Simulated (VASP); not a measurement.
# WC (P-6m2) in VASP: further runs, part 2 of 2

VASP 6.6.1.

**3. Single point, PBEsol**

This run uses another cell than the first one, of 10.38 Å³/atom.

INCAR reads:

```
SYSTEM = WC
PREC     = Accurate       ! precision mode
ENCUT    = 600            ! plane-wave cutoff, eV
EDIFF    = 1E-6           ! SCF threshold, eV
ISMEAR   = -1             ! smearing method
SIGMA    = 0.1            ! smearing width, eV
LREAL    = .FALSE.        ! projectors in reciprocal space
LASPH    = .TRUE.         ! aspherical terms in the spheres
NELM     = 120            ! most SCF steps
ALGO     = Normal         ! electronic algorithm
ISIF     = 2              ! what is computed and relaxed
LWAVE    = .FALSE.        ! write WAVECAR
LCHARG   = .FALSE.        ! write CHGCAR
GGA      = PS             ! functional
NBANDS   = 16             ! bands
GGA_COMPAT= .FALSE.
```

KPOINTS reads:

```
Automatic mesh
0
G
  11 11 10
  0 0 0
```

POSCAR reads:

```
WC
1.0
    2.9065000000      0.0000000000      0.0000000000
   -1.4532500000      2.5171000000      0.0000000000
    0.0000000000      0.0000000000      2.8366000000
W C
1 1
Direct
    0.0000000000      0.0000000000      0.0000000000
    0.6666666667      0.3333333333      0.5000000000
```

Potentials or basis: VASP PAW PBE potentials, release 64 (W_sv, C).

Launch:

```console
$ cat potpaw_PBE.64/W_sv/POTCAR potpaw_PBE.64/C/POTCAR > POTCAR
$ mpirun -np 1 vasp_std > vasp.out
```

OUTCAR:

```text
SYSTEM = WC
   PREC = Accurate
   ENCUT = 600
   EDIFF = 1E-6
   ISMEAR = -1
   LREAL = .FALSE.
   LASPH = .TRUE.
   NELM = 120
   ISIF = 2
   GGA = PS

 ion  position               nearest neighbor table
   1  0.000  0.000  0.000-   2 2.20   2 2.20   2 2.20   2 2.20   2 2.20   2 2.20
   2  0.667  0.333  0.500-   1 2.20   1 2.20   1 2.20   1 2.20   1 2.20   1 2.20

  LATTYP: Found a hexagonal cell.
 ALAT       =     2.9065000000
 C/A-ratio  =     0.9759504559

  Lattice vectors:

 A1 = (   2.9065000000,   0.0000000000,   0.0000000000)
 A2 = (  -1.4532500000,   2.5171000000,   0.0000000000)
 A3 = (   0.0000000000,   0.0000000000,   2.8366000000)

Analysis of symmetry for initial positions (statically):
=====================================================================
 Subroutine PRICEL returns:
 Original cell was already a primitive cell.

 Routine SETGRP: Setting up the symmetry group for a
 hexagonal supercell.

 Subroutine GETGRP returns: Found 12 space group operations
 (whereof 12 operations were pure point group operations)
 out of a pool of 24 trial point group operations.

The static configuration has the point symmetry D_3h.

Analysis of symmetry for dynamics (positions and initial velocities):
=====================================================================
 Subroutine PRICEL returns:
 Original cell was already a primitive cell.

 Routine SETGRP: Setting up the symmetry group for a
 hexagonal supercell.

 Subroutine GETGRP returns: Found 12 space group operations
 (whereof 12 operations were pure point group operations)
 out of a pool of 24 trial point group operations.

The dynamic configuration has the point symmetry D_3h.

 Subroutine INISYM returns: Found 12 space group operations
 (whereof 12 operations are pure point group operations),
 and found     1 'primitive' translations

----------------------------------------------------------------------------------------

                                     Primitive cell

  volume of cell :      20.7524

  direct lattice vectors                    reciprocal lattice vectors
     2.906500000  0.000000000  0.000000000     0.344056425  0.198641294  0.000000000
    -1.453250000  2.517100000  0.000000000     0.000000000  0.397282587  0.000000000
     0.000000000  0.000000000  2.836600000     0.000000000  0.000000000  0.352534725

  length of vectors
     2.906500000  2.906497544  2.836600000     0.397282251  0.397282587  0.352534725

  position of ions in fractional coordinates (direct lattice)
     0.000000000  0.000000000  0.000000000
     0.666666667  0.333333333  0.500000000

  ion indices of the primitive-cell ions
   primitive index   ion index
                 1           1
                 2           2

----------------------------------------------------------------------------------------

 KPOINTS: Automatic mesh

Automatic generation of k-mesh.
 Grid dimensions read from file:
 generate k-points for:   11   11   10

 Generating k-lattice:

  Cartesian coordinates                     Fractional coordinates (reciprocal lattice)
     0.031277857  0.018058299  0.000000000     0.090909091  0.000000000  0.000000000
     0.000000000  0.036116599  0.000000000     0.000000000  0.090909091  0.000000000
     0.000000000  0.000000000  0.035253472     0.000000000  0.000000000  0.100000000

  Length of vectors
     0.036116568  0.036116599  0.035253472

  Shift w.r.t. Gamma in fractional coordinates (k-lattice)
     0.000000000  0.000000000  0.000000000

 Subroutine IBZKPT returns following result:
 ===========================================

 Found     96 irreducible k-points:

 Following reciprocal coordinates:
            Coordinates               Weight
  0.000000  0.000000  0.000000      1.000000
  0.090909  0.000000  0.000000      6.000000
  0.181818  0.000000  0.000000      6.000000
  0.272727  0.000000  0.000000      6.000000
  0.363636  0.000000  0.000000      6.000000
  0.454545  0.000000  0.000000      6.000000
[... 16 lines left out ...]
  0.090909  0.090909  0.100000     12.000000
  0.181818  0.090909  0.100000     24.000000
 [... further k-points ...]
   k-points           NKPTS =     96   k-points in BZ     NKDIM =     96   number of bands    NBANDS=     16
   number of dos      NEDOS =    301   number of ions     NIONS =      2
   total plane-waves  NPLWV =  13824
   dimension x,y,z NGX =    24 NGY =   24 NGZ =   24
   dimension x,y,z NGXF=    48 NGYF=   48 NGZF=   48
   ions per type =               1   1
   NGX,Y,Z   is equivalent  to a cutoff of  13.73, 13.73, 14.07 a.u.
   NGXF,Y,Z  is equivalent  to a cutoff of  27.46, 27.46, 28.13 a.u.
 SYSTEM =  WC
   PREC   = accura    normal or accurate (medium, high low for compatibility)
   ISTART =      0    job   : 0-new  1-cont  2-samecut
   ICHARG =      2    charge: 1-file 2-atom 10-const
   ISPIN  =      1    spin polarized calculation?
   LNONCOLLINEAR =      F non collinear calculations
   LSORBIT =      F    spin-orbit coupling
   LASPH  =      T    aspherical Exc in radial PAW
   ENCUT  =  600.0 eV  44.10 Ry    6.64 a.u.   5.81  5.80  5.67*2*pi/ulx,y,z
   NELM   =    120;   NELMIN=  2; NELMDL= -5     # of ELM steps
   EDIFF  = 0.1E-05   stopping-criterion for ELM
   LREAL  =      F    real-space projection
   EDIFFG = 0.1E-04   stopping-criterion for IOM
   NSW    =      0    number of steps for IOM
   IBRION =     -1    ionic relax: 0-MD 1-quasi-New 2-CG
   NFREE  =      0    steps in history (QN), initial steepest desc. (CG)
   ISIF   =      2    stress and relaxation
   ISYM   =      2    0-nonsym 1-usesym 2-fastsym
   POTIM  = 0.5000    time-step for ionic-motion
   TEBEG  =    0.0;   TEEND  =   0.0 temperature during run
   PSTRESS=    0.0 pullay stress
   NELECT =      18.0000    total number of electrons
   NUPDOWN=      -1.0000    fix difference up-down
   EMIN   =  10.00;   EMAX   =-10.00  energy-range for DOS
   EFERMI =   0.00;   METHOD = LEGACY
   ISMEAR =    -1;   SIGMA  =   0.10  broadening in eV -4-tet -1-fermi 0-gaus
   EFERMI_NEDOS =   21; number of points for ismear=-14 and -15
   IALGO  =     38    algorithm
   IMIX   =      4    mixing-type and parameters
     AMIX     =   0.40;   BMIX     =  1.00
     AMIX_MAG =   1.60;   BMIX_MAG =  1.00
  volume/ion in A,a.u.               =      10.38        70.02
  Fermi-wavevector in a.u.,A,eV,Ry     =   1.561263  2.950359 33.164769  2.437542
  Thomas-Fermi vector in A             =   2.664354
   LORBIT       =      0    0 simple, 1 ext, 2 COOP (PROOUT), +10 PAW based schemes
   GGA     = PS    functional components
   LHFCALC =     F    Hartree Fock is set to
   AEXX    =    0.0000 exact exchange contribution
   IVDW    =     0    specifies the selected vdW correction
   LEPSILON=     F    determine dielectric tensor
   LRPA    =     F    only Hartree local field effects (RPA)
 non-spin polarized calculation
  energy-cutoff  :      600.00
  volume of cell :       20.75
 maximum number of plane-waves:       704
 NGX is ok and might be reduce to    24

 number of electron      18.0000000 magnetization

 Free energy of the ion-electron system (eV)
  ---------------------------------------------------
  ext. energy  EPLUGINS =         0.00000000
  ---------------------------------------------------
  free energy    TOTEN  =       -23.90563316 eV

  energy without entropy =      -23.89612995  energy(sigma->0) =      -23.90088156

 E-fermi :  10.9790     XC(G=0): -13.9279

 val. band max:       10.9274019877   @ k =   0.4545   0.0909   0.5000
 cond. band min:      10.9997908105   @ k =   0.2727   0.2727   0.0000
 fundamental gap:      0.0723888229
 Fermi energy:        10.9790261939

 k-point     1 :       0.0000    0.0000    0.0000
  band No.  band energies     occupation
      1     -63.0035      2.00000
      2     -26.9916      2.00000
      3     -26.8860      2.00000
      4     -26.8860      2.00000
      5      -3.4968      2.00000
      6       6.6011      2.00000
[... 8 lines left out ...]
     15      25.2320      0.00000
     16      27.6342      0.00000

 k-point     2 :       0.0909    0.0000    0.0000
  band No.  band energies     occupation
      1     -62.9989      2.00000
      2     -26.9828      2.00000
      3     -26.9546      2.00000
      4     -26.9015      2.00000
      5      -3.2792      2.00000
      6       6.6448      2.00000
[... 8 lines left out ...]
     15      24.8350      0.00000
     16      28.0897      0.00000
[... 387 lines left out ...]
      5      -2.6438      2.00000
      6       6.4487      2.00000
[... 8 lines left out ...]
     15      24.4657      0.00000
     16      28.4776      0.00000

 k-point    24 :       0.1818    0.0909    0.1000
  band No.  band energies     occupation
      1     -62.9721      2.00000
      2     -27.2616      2.00000
      3     -27.0105      2.00000
      4     -26.9852      2.00000
      5      -1.9320      2.00000
      6       5.6736      2.00000
[... 8 lines left out ...]
     15      24.4278      0.00000
     16      28.7142      0.00000

 [... further k-points ...]
[... 5 lines left out ...]
  --------------------------------------------------------------------------------------
  -------------------------------------------------------------------------------------
  Total       -0.2610624     -0.2610618     -0.3819123      0.0000000      0.0000000      0.0000000
  in kB      -20.1551494    -20.1551040    -29.4852845      0.0000000      0.0000000      0.0000000
  external PRESSURE =     -23.2651793 kB  Pullay stress =       0.0000000 kB

 VOLUME and BASIS-vectors are now :
 -----------------------------------------------------------------------------
  energy-cutoff  :      600.00
  volume of cell :       20.75
      direct lattice vectors                 reciprocal lattice vectors
     2.906500000  0.000000000  0.000000000     0.344056425  0.198641294  0.000000000
    -1.453250000  2.517100000  0.000000000     0.000000000  0.397282587  0.000000000
     0.000000000  0.000000000  2.836600000     0.000000000  0.000000000  0.352534725

 POSITION                                       TOTAL-FORCE (eV/Angst)
 -----------------------------------------------------------------------------------
      0.00000      0.00000      0.00000         0.000000      0.000000      0.000000
      1.45325      0.83903      1.41830        -0.000000     -0.000000      0.000000
 -----------------------------------------------------------------------------------
    total drift:                                0.000000     -0.000010     -0.000000

  FREE ENERGIE OF THE ION-ELECTRON SYSTEM (eV)
  ---------------------------------------------------
  free  energy   TOTEN  =       -23.9056331633 eV

  energy  without entropy=      -23.8961299480  energy(sigma->0) =      -23.90088156
```

It took 18 s on 1 thread of Intel Xeon 8481C, shared host; peak memory 0.17 GiB.

Results:

- Free energy: -23.9056 eV
- Pressure: -2.3 GPa
- Band gap on the k mesh: zero (bands 9 and 10 overlap by 1.26 eV)

Caveat: the PAW data sets were made with another functional, which shifts forces and pressure a little; spin-orbit coupling is left out, which moves the levels of the heavy elements.

The gap in the log of VASP goes by the Fermi energy; the results here count the filled bands.